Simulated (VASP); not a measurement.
# NaP3 (R-3c) in VASP: single point with PBE

Aim: the single point of NaP3 with PBE.

Everything below comes from runs of VASP 6.6.1. Logs are shortened: lines on timing, memory, paths and dates and some standing lists are left out, and cuts for length are marked.

### Step 1. The cell of the first run

The structure is trigonal, space group R-3c (No. 167). The conventional cell has a = 6.211 Å, b = 6.211 Å, c = 17.623 Å, α = 90.00°, β = 90.00°, γ = 120.00°. Within 3.9 Å of Na (site symmetry -3) lie 6 P at 2.97 Å. Within 3.0 Å of P (site symmetry 2) lie 2 P at 2.15 Å and 2 Na at 2.97 Å.

### Step 2. Single point, PBE

INCAR reads:

```
ALGO     = Normal         # electronic algorithm
EDIFF    = 1E-6           # SCF threshold, eV
ENCUT    = 500            # plane-wave cutoff, eV
GGA      = PE             # functional
GGA_COMPAT= False        
ISIF     = 2              # what is computed and relaxed
ISMEAR   = 0              # smearing method
LASPH    = True           # aspherical terms in the spheres
LCHARG   = False          # write CHGCAR
LREAL    = False          # projectors in reciprocal space
LWAVE    = False          # write WAVECAR
NBANDS   = 32             # bands
NELM     = 120            # most SCF steps
PREC     = Accurate       # precision mode
SIGMA    = 0.1            # smearing width, eV
```

KPOINTS reads:

```
k-points
0
Gamma
  6 6 6
```

POSCAR reads:

```
NaP3
1.0
    3.1053746484      1.7928888892      5.8744843101
   -3.1053746484      1.7928888892      5.8744843101
    0.0000000000     -3.5857777783      5.8744843101
Na P
2 6
Direct
    0.0000000000      0.0000000000      0.0000000000
    0.5000000000      0.5000000000      0.5000000000
    0.4502237585      0.0497762415      0.2500000000
    0.2500000000      0.4502237585      0.0497762415
    0.0497762415      0.2500000000      0.4502237585
    0.5497762415      0.9502237585      0.7500000000
    0.7500000000      0.5497762415      0.9502237585
    0.9502237585      0.7500000000      0.5497762415
```

Potentials or basis: VASP PAW PBE potentials, release 64 (Na_pv, P).

Started as:

```
$ cat potpaw_PBE.64/Na_pv/POTCAR potpaw_PBE.64/P/POTCAR > POTCAR
$ mpirun -np 1 vasp_std > vasp.out
```

OUTCAR:

```text
EDIFF = 1E-6
   ENCUT = 500
   GGA = PE
   ISIF = 2
   ISMEAR = 0
   LASPH = True
   LREAL = False
   NELM = 120
   PREC = Accurate

 ion  position               nearest neighbor table
   1  0.000  0.000  0.000-
   2  0.500  0.500  0.500-
   3  0.450  0.050  0.250-   4 2.15   5 2.15
   4  0.250  0.450  0.050-   5 2.15   3 2.15
   5  0.050  0.250  0.450-   4 2.15   3 2.15
   6  0.550  0.950  0.750-   7 2.15   8 2.15
   7  0.750  0.550  0.950-   8 2.15   6 2.15
   8  0.950  0.750  0.550-   7 2.15   6 2.15

  LATTYP: Found a trigonal (rhomboedric) cell.
 ALAT       =     6.8823955267
 COS(alpha) =     0.5928272110

  Lattice vectors:

 A1 = (   3.1053746484,   1.7928888892,   5.8744843101)
 A2 = (  -3.1053746484,   1.7928888892,   5.8744843101)
 A3 = (   0.0000000000,  -3.5857777783,   5.8744843101)

Analysis of symmetry for initial positions (statically):
=====================================================================
 Subroutine PRICEL returns:
 Original cell was already a primitive cell.

 Routine SETGRP: Setting up the symmetry group for a
 trigonal (rhombohedral) supercell.

 Subroutine GETGRP returns: Found 12 space group operations
 (whereof  6 operations were pure point group operations)
 out of a pool of 12 trial point group operations.

The static configuration has the point symmetry S_6 .
 The point group associated with its full space group is D_3d.

Analysis of symmetry for dynamics (positions and initial velocities):
=====================================================================
 Subroutine PRICEL returns:
 Original cell was already a primitive cell.

 Routine SETGRP: Setting up the symmetry group for a
 trigonal (rhombohedral) supercell.

 Subroutine GETGRP returns: Found 12 space group operations
 (whereof  6 operations were pure point group operations)
 out of a pool of 12 trial point group operations.

The dynamic configuration has the point symmetry S_6 .
 The point group associated with its full space group is D_3d.

 Subroutine INISYM returns: Found 12 space group operations
 (whereof  6 operations are pure point group operations),
 and found     1 'primitive' translations

----------------------------------------------------------------------------------------
[... 106 lines left out ...]
   LREAL  =      F    real-space projection
   EDIFFG = 0.1E-04   stopping-criterion for IOM
   NSW    =      0    number of steps for IOM
   IBRION =     -1    ionic relax: 0-MD 1-quasi-New 2-CG
   NFREE  =      0    steps in history (QN), initial steepest desc. (CG)
   ISIF   =      2    stress and relaxation
   ISYM   =      2    0-nonsym 1-usesym 2-fastsym
   POTIM  = 0.5000    time-step for ionic-motion
   TEBEG  =    0.0;   TEEND  =   0.0 temperature during run
   PSTRESS=    0.0 pullay stress
   NELECT =      44.0000    total number of electrons
   NUPDOWN=      -1.0000    fix difference up-down
   EMIN   =  10.00;   EMAX   =-10.00  energy-range for DOS
   EFERMI =   0.00;   METHOD = LEGACY
   ISMEAR =     0;   SIGMA  =   0.10  broadening in eV -4-tet -1-fermi 0-gaus
   EFERMI_NEDOS =   21; number of points for ismear=-14 and -15
   IALGO  =     38    algorithm
   IMIX   =      4    mixing-type and parameters
     AMIX     =   0.40;   BMIX     =  1.00
     AMIX_MAG =   1.60;   BMIX_MAG =  1.00
  volume/ion in A,a.u.               =      24.53       165.54
  Fermi-wavevector in a.u.,A,eV,Ry     =   0.994557  1.879440 13.458111  0.989143
  Thomas-Fermi vector in A             =   2.126516
   LORBIT       =      0    0 simple, 1 ext, 2 COOP (PROOUT), +10 PAW based schemes
   GGA     = PE    functional components
   LHFCALC =     F    Hartree Fock is set to
   AEXX    =    0.0000 exact exchange contribution
   IVDW    =     0    specifies the selected vdW correction
   LEPSILON=     F    determine dielectric tensor
   LRPA    =     F    only Hartree local field effects (RPA)
 non-spin polarized calculation
 Gauss-broadening in eV      SIGMA  =   0.10
  energy-cutoff  :      500.00
  volume of cell :      196.24
 maximum number of plane-waves:      5002
   NGX = 25   NGY = 25   NGZ = 25

 number of electron      43.9999999 magnetization

 Free energy of the ion-electron system (eV)
  ---------------------------------------------------
  ext. energy  EPLUGINS =         0.00000000
  ---------------------------------------------------
  free energy    TOTEN  =       -33.84710987 eV

  energy without entropy =      -33.83059333  energy(sigma->0) =      -33.83885160

 E-fermi :   3.3631     XC(G=0):  -8.3224

 val. band max:        3.3497540933   @ k =   0.5000   0.1667   0.1667
 cond. band min:       3.3656503462   @ k =  -0.1667   0.1667   0.1667
 fundamental gap:      0.0158962529
 Fermi energy:         3.3630949519

 k-point     1 :       0.0000    0.0000    0.0000
  band No.  band energies     occupation
      1     -21.3069      2.00000
      2     -21.3045      2.00000
      3     -21.2649      2.00000
      4     -21.2649      2.00000
      5     -21.2634      2.00000
      6     -21.2634      2.00000
[... 829 lines left out ...]
     31       7.7960      0.00000
     32       8.2420      0.00000

 [... further k-points ...]

------------------------ aborting loop because EDIFF is reached ----------------------------------------

  FORCE on cell =-STRESS in cart. coord.  units (eV):
  Direction    XX          YY          ZZ          XY          YZ          ZX
  --------------------------------------------------------------------------------------
  -------------------------------------------------------------------------------------
  Total       -0.3795609     -0.3795609     -0.0073577      0.0000000     -0.0000000     -0.0000000
  in kB       -3.0988720     -3.0988720     -0.0600709      0.0000000     -0.0000000     -0.0000000
  external PRESSURE =      -2.0859383 kB  Pullay stress =       0.0000000 kB

 VOLUME and BASIS-vectors are now :
 -----------------------------------------------------------------------------
  energy-cutoff  :      500.00
  volume of cell :      196.24
      direct lattice vectors                 reciprocal lattice vectors
     3.105374648  1.792888889  5.874484310     0.161011168  0.092959841  0.056742569
    -3.105374648  1.792888889  5.874484310    -0.161011168  0.092959841  0.056742569
     0.000000000 -3.585777778  5.874484310     0.000000000 -0.185919683  0.056742569

 POSITION                                       TOTAL-FORCE (eV/Angst)
 -----------------------------------------------------------------------------------
      0.00000      0.00000      0.00000         0.000000     -0.000000     -0.000000
      0.00000      0.00000      8.81173         0.000000      0.000000     -0.000000
      1.24354      0.00000      4.40586        -0.098178      0.000000      0.000000
     -0.62177      1.07694      4.40586         0.049089     -0.085025     -0.000000
     -0.62177     -1.07694      4.40586         0.049089      0.085025     -0.000000
     -1.24354      0.00000     13.21759         0.098178     -0.000000     -0.000000
      0.62177     -1.07694     13.21759        -0.049089      0.085025     -0.000000
      0.62177      1.07694     13.21759        -0.049089     -0.085025     -0.000000
 -----------------------------------------------------------------------------------
    total drift:                                0.000000     -0.000000     -0.000000

  FREE ENERGIE OF THE ION-ELECTRON SYSTEM (eV)
  ---------------------------------------------------
  free  energy   TOTEN  =       -33.8471098674 eV

  energy  without entropy=      -33.8305933325  energy(sigma->0) =      -33.83885160
```

OSZICAR:

```text
N       E                     dE             d eps       ncg     rms          rms(c)
DAV:   1     0.286202180819E+03    0.28620E+03   -0.18706E+04  2184   0.120E+03
DAV:   2    -0.637034231446E+01   -0.29257E+03   -0.27955E+03  2232   0.279E+02
DAV:   3    -0.337645565030E+02   -0.27394E+02   -0.26613E+02  2688   0.924E+01
DAV:   4    -0.346091309830E+02   -0.84457E+00   -0.83680E+00  2496   0.163E+01
DAV:   5    -0.346392879337E+02   -0.30157E-01   -0.30137E-01  2784   0.321E+00    0.119E+01
DAV:   6    -0.339351983409E+02    0.70409E+00   -0.10898E+00  2448   0.418E+00    0.642E+00
DAV:   7    -0.338497353372E+02    0.85463E-01   -0.90221E-01  2616   0.356E+00    0.168E+00
DAV:   8    -0.338469170438E+02    0.28183E-02   -0.16241E-01  2344   0.188E+00    0.613E-01
DAV:   9    -0.338463828598E+02    0.53418E-03   -0.11201E-02  2544   0.568E-01    0.265E-01
DAV:  10    -0.338470207282E+02   -0.63787E-03   -0.20626E-03  2480   0.225E-01    0.813E-02
DAV:  11    -0.338471244596E+02   -0.10373E-03   -0.51259E-04  2688   0.996E-02    0.590E-02
DAV:  12    -0.338471202444E+02    0.42152E-05   -0.48848E-05  2440   0.330E-02    0.513E-02
DAV:  13    -0.338471127685E+02    0.74760E-05   -0.10910E-05  2512   0.141E-02    0.211E-02
DAV:  14    -0.338471089863E+02    0.37821E-05   -0.28700E-05  2304   0.207E-02    0.503E-03
DAV:  15    -0.338471098674E+02   -0.88112E-06   -0.55952E-06  2408   0.992E-03
   1 F= -.33847110E+02 E0= -.33838852E+02  d E =-.165165E-01
```

stdout:

```text
POSCAR found type information on POSCAR NaP
 POSCAR found :  2 types and       8 ions
 scaLAPACK will be used
 LDA part: xc-table for (Slater+PW92), standard interpolation
 POSCAR, INCAR and KPOINTS ok, starting setup
 FFT: planning ... GRIDC
 FFT: planning ... GRID_SOFT
 FFT: planning ... GRID
 WAVECAR not read
 entering main loop
```

Wall time 4.2 min (1 thread of Intel Xeon 8481C, shared host); peak memory 0.41 GiB.

What came out:

- Free energy: -33.8471 eV
- Pressure: -0.2 GPa
- Largest force: 0.098 eV/Å
- Band gap on the k mesh: zero (bands 22 and 23 overlap by 0.19 eV)

Forces on the atoms (eV/Å):
```
Na   0.000  0.000  0.000
Na   0.000  0.000  0.000
P   -0.098  0.000  0.000
P    0.049 -0.085  0.000
P    0.049  0.085  0.000
P    0.098  0.000  0.000
P   -0.049  0.085  0.000
P   -0.049 -0.085  0.000
```

Levels at points of the mesh, in eV from the Fermi level:
```
           k point  band 18  band 19  band 20  band 21  band 22  band 23  band 24  band 25  band 26  band 27
(0.00, 0.00, 0.00)    -3.27    -3.27    -2.78    -0.42    -0.42     0.44     1.10     1.10     2.05     4.15
(0.50, 0.00, 0.00)    -3.06    -2.74    -2.74    -0.22    -0.22     0.05     0.05     1.38     1.38     2.61
(0.50, 0.50, 0.00)    -3.10    -2.65    -2.54    -1.20    -0.82     0.51     0.56     1.99     2.03     2.29
(0.50, 0.50, 0.50)    -3.21    -2.96    -2.96    -0.17    -0.17    -0.17    -0.17     0.93     0.93     4.19
```
